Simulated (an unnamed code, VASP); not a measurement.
## One calculation of B5P4, two programs

```xyz
9
Lattice="3.1962 0.0000 0.0000 0.0000 3.1962 0.0000 0.0000 0.0000 24.0403" Properties=species:S:1:pos:R:3 pbc="T T T"
B     1.5981    1.5981    7.5000
B     0.0000    0.0000    9.7601
B     1.5981    1.5981   12.0202
B     0.0000    0.0000   14.2803
B     1.5981    1.5981   16.5403
P     1.5981    0.0000    8.6300
P     0.0000    1.5981   10.8901
P     1.5981    0.0000   13.1502
P     0.0000    1.5981   15.4103
```

Alike in both runs: task single point; functional PBEsol; k mesh 8 × 8 × 1; occupations gaussian, width 0.05 eV; no spin polarisation.

```csv
,VASP,unnamed code
version,VASP 6.6.1,unnamed code
potentials or method,"VASP PAW PBE potentials, release 64 (B, P)","scalar-relativistic, plane waves, PAW"
plane-wave cutoff (eV),520,420
valence electrons in the cell,35,35
```

```csv
,VASP,unnamed code,unnamed code less VASP
gap on the k mesh at the Fermi level (eV),none,none,-
rms of the force components (eV/Å),0.686,0.690,+0.0041
```

VASP's potentials were made for PBE, not for PBEsol. A gap of «none» marks a metal or a gap that the smearing closes. The functional is the same, so the differences come from potentials, cutoffs and numerics. The unnamed code's warnings: xc potential rough in thin density.

Time and hardware:

- unnamed code: 20 s of wall time on 1 thread of an Arm Neoverse V2, started by `dft run input.yaml --threads 1 --pin off --max-ram 2560MiB --backend cpu --events-out ev --progress --plain --runs-dir out`.

Each run was timed once on a host shared with other jobs, which can slow it. A run may also have computed things that aren't shown. The unnamed code was a development build. These times show the scale of the cost.
